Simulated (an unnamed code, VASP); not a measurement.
## Re2Sb: VASP beside the unnamed code

File INCAR:

```
ALGO = Normal ; EDIFF = 1E-7
ENCUT = 520 ; GGA = PE
ISIF = 2 ; ISMEAR = 0
LASPH = True ; LCHARG = False
LREAL = False ; LWAVE = False
NBANDS = 28 ; NELM = 100
PREC = Accurate ; SIGMA = 0.1
```

The input KPOINTS:

```
k-points
0
Gamma
  4 4 6
```

File POSCAR:

```
Re2Sb
1.0
    5.5594049829      0.0000000000      0.0000000000
    0.0000000000      5.7286817372      0.0000000000
    0.0000000000      0.0000000000      3.7419072001
Re Sb
4 2
Direct
    0.2250000000      0.8250000000      0.5000000000
    0.7250000000      0.6750000000      0.0000000000
    0.7750000000      0.1750000000      0.5000000000
    0.2750000000      0.3250000000      0.0000000000
    0.5000000000      0.5000000000      0.5000000000
    0.0000000000      0.0000000000      0.0000000000
```

Input for the unnamed code:

```yaml
crystal:
  lattice:
    - [5.5594049829, 0.0, 0.0]
    - [0.0, 5.7286817372, 0.0]
    - [0.0, 0.0, 3.7419072001]
  atoms:
    - { symbol: Re, position: [0.225, 0.825, 0.5] }
    - { symbol: Re, position: [0.725, 0.675, 0.0] }
    - { symbol: Re, position: [0.775, 0.175, 0.5] }
    - { symbol: Re, position: [0.275, 0.325, 0.0] }
    - { symbol: Sb, position: [0.5, 0.5, 0.5] }
    - { symbol: Sb, position: [0.0, 0.0, 0.0] }
basis:
  ecutwfc: 420
kpoints:
  mp_grid: { grid: [4, 4, 6] }
hamiltonian:
  xc: pbe
scf:
  occupations: { method: gaussian, width: 0.1 }
  lower_state_search: "off"
output:
  forces: true
  stress: true
  eigenvalues: true
```

Alike in both runs: task single point; functional PBE; k mesh 4 × 4 × 6; occupations gaussian, width 0.1 eV; no spin polarisation.

|  | VASP | unnamed code |
| --- | --- | --- |
| version | VASP 6.6.1 | unnamed code |
| potentials or method | VASP PAW PBE potentials, release 64 (Re, Sb) | scalar-relativistic, plane waves, PAW |
| plane-wave cutoff (eV) | 520 | 420 |
| valence electrons in the cell | 38 | 90 |

The unnamed code gave:

```
gap on the k mesh at the Fermi level (eV)                     : none
pressure (GPa)                                                : 22.6
traceless stress, the component that is largest in VASP (GPa) : 8.30
rms of the force components (eV/Å)                            : 0.666
```

Which values does VASP return?

gap on the k mesh at the Fermi level (eV): none; pressure (GPa): 22.3; traceless stress, the component that is largest in VASP (GPa): 8.42; rms of the force components (eV/Å): 0.656.

Atom by atom the forces differ by 0.016 eV/Å (rms over components). A gap of «none» marks a metal or a gap that the smearing closes. The functional is the same, so the differences come from potentials, cutoffs and numerics. VASP's potentials hold 38 valence electrons a cell and the unnamed code's 90, so a difference there can come from the potentials and not from the codes.

Neither program's run includes spin-orbit coupling.

Run times:

- unnamed code: 21 s of wall time on 1 thread of an Arm Neoverse N1, started by `dft run input.yaml --threads 1 --pin off --max-ram 2560MiB --backend cpu --events-out ev --progress --plain --runs-dir out`.

Each time is that of a single run on a host shared with other jobs, which can slow it. A run may also have computed things that aren't shown. The unnamed code was a development build.
